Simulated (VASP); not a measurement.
Write the native input for VASP 6.6.1 that does the following.

```
Task                   : single point
Functional             : PBE
Dispersion             : D3(BJ)
Potentials or basis    : VASP PAW PBE potentials, release 64 (N)
Cutoff                 : 520 eV
k mesh                 : 9 × 9 × 4
Occupations            : gaussian, width 0.02 eV
Spin                   : no spin polarisation
Dipole correction      : no
Further INCAR settings : ALGO = Normal; EDIFF = 1e-06; NBANDS = 18
```

The structure of N lies in POSCAR:

```
N
1.0
    3.7019993885      0.0000000000      0.0000000000
   -1.8509996943      3.2060255152      0.0000000000
    0.0000000000      0.0000000000      7.4367015362
N
4
Direct
    0.3333333333      0.6666666667      0.3240925778
    0.3333333333      0.6666666667      0.1759074222
    0.6666666667      0.3333333333      0.8240925778
    0.6666666667      0.3333333333      0.6759074222
```

One way to write it, as run:

INCAR

```
  PREC = Accurate
  ENCUT = 520
  EDIFF = 1E-6
  ISMEAR = 0
  SIGMA = 0.02
  LREAL = F
  LASPH = T
  NELM = 60
  ALGO = Normal
  ISIF = 2
  LWAVE = F
  LCHARG = F
  GGA = PE
  IVDW = 12
  NBANDS = 18
```

KPOINTS

```
regular mesh
0
Gamma
  9 9 4
```

Potentials or basis: VASP PAW PBE potentials, release 64 (N).

Run with:

```sh
$ cat potpaw_PBE.64/N/POTCAR > POTCAR
$ mpirun -np 1 vasp_std > vasp.out
```

Results of the run:

* Pressure: 2.2 GPa
* Largest force: 1.750 eV/Å
* Band gap on the k mesh: 7.00 eV (least direct gap 7.10 eV)
* Dispersion energy per atom: -0.056 eV

Caveat: the standard files for N, O and F lose accuracy on very short bonds; the stress differs along the axes, from -0 to 7 GPa; forces of over 1 eV/Å act on the atoms, so gaps and moduli don't describe the material at rest.

Run time: 81 s on 1 thread of Intel Xeon 8259CL, on a shared host, peak memory 0.21 GiB.
